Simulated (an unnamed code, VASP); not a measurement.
## RbBr2 in VASP and in the unnamed code

```
Rb Br
1.0
     3.80248    0.00000    0.00000
     0.00000    3.80248    0.00000
     0.00000    0.00000    4.79536
Rb Br
1 2
Direct
  0.00000 0.00000 0.50000
  0.00000 0.50000 0.00000
  0.50000 0.00000 0.00000
```

Alike in both runs: task relaxation of cell and atoms; functional PBE; k mesh 4 × 4 × 4; occupations gaussian, width 0.1 eV; no spin polarisation.

```csv
,VASP,unnamed code
version,VASP 6.6.1,unnamed code
potentials or method,"VASP PAW PBE potentials, release 64 (Rb_sv, Br), cutoff 600 eV","scalar-relativistic, plane waves, PAW"
valence electrons in the cell,23,23
```

```tsv
	VASP	unnamed code	unnamed code less VASP
gap on the k mesh at the Fermi level, each at its own relaxed structure (eV)	none	none	-
relaxed volume (Å³/atom)	39.86	40.11	+0.250
relaxed cell length with the largest relative difference (Å)	4.854	4.870	+0.0160
```

A gap of «none» marks a metal or a gap that the smearing closes.

The k mesh is coarse, so the values compare programs but aren't converged. Noted on VASP's run: the volume moved by over 15 %.

Cost of the runs:

- unnamed code: 19 s of wall time on 1 thread of an Arm Neoverse V1, started by `dft run input.yaml --threads 1 --pin off --max-ram 2048MiB --backend cpu --events-out ev --progress --plain --runs-dir out`.

Each time is that of a single run on a shared host, so it is rough. The unnamed code's time covers its whole relaxation, of 11 steps. The unnamed code was a development build.
